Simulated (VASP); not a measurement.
A run of VASP 6.6.1 is set up as follows.

File INCAR:

```
SYSTEM = SiRu
PREC = Accurate
ENCUT = 500
EDIFF = 1E-6
ISMEAR = -1
SIGMA = 0.05
LREAL = .FALSE.
LASPH = .TRUE.
NELM = 120
ALGO = Normal
ISIF = 2
LWAVE = .FALSE.
LCHARG = .FALSE.
GGA = PS
NBANDS = 16
GGA_COMPAT = .FALSE.
```

KPOINTS

```
Automatic mesh
0
G
  9 9 9
  0 0 0
```

Contents of POSCAR:

```
SiRu
1.0
    2.8508534670      0.0000000000      0.0000000000
    0.0000000000      2.8508534670      0.0000000000
    0.0000000000      0.0000000000      2.8508534670
Ru Si
1 1
Direct
    0.0000000000      0.0000000000      0.0000000000
    0.5000000000      0.5000000000      0.5000000000
```

Potentials or basis: VASP PAW PBE potentials, release 64 (Ru_pv, Si).

Launch:

```bash
$ cat potpaw_PBE.64/Ru_pv/POTCAR potpaw_PBE.64/Si/POTCAR > POTCAR
$ mpirun -np 1 vasp_std > vasp.out
```

Question: Predict the pressure.

Answer: 20.3 GPa.

Question: What does it give for the band gap on the k mesh?

Answer: Zero (band 9 reaches 14.79 eV, above the bottom of band 10 at 14.60 eV).

Caveat: the PAW data sets were made with another functional, which shifts forces and pressure a little.

Time and hardware: the PBEsol single point behind this (2 atoms in its input) took 5.5 s on one MPI rank of Intel Xeon Platinum 8488C (Sapphire Rapids). The host was shared with other jobs, which can slow a run.
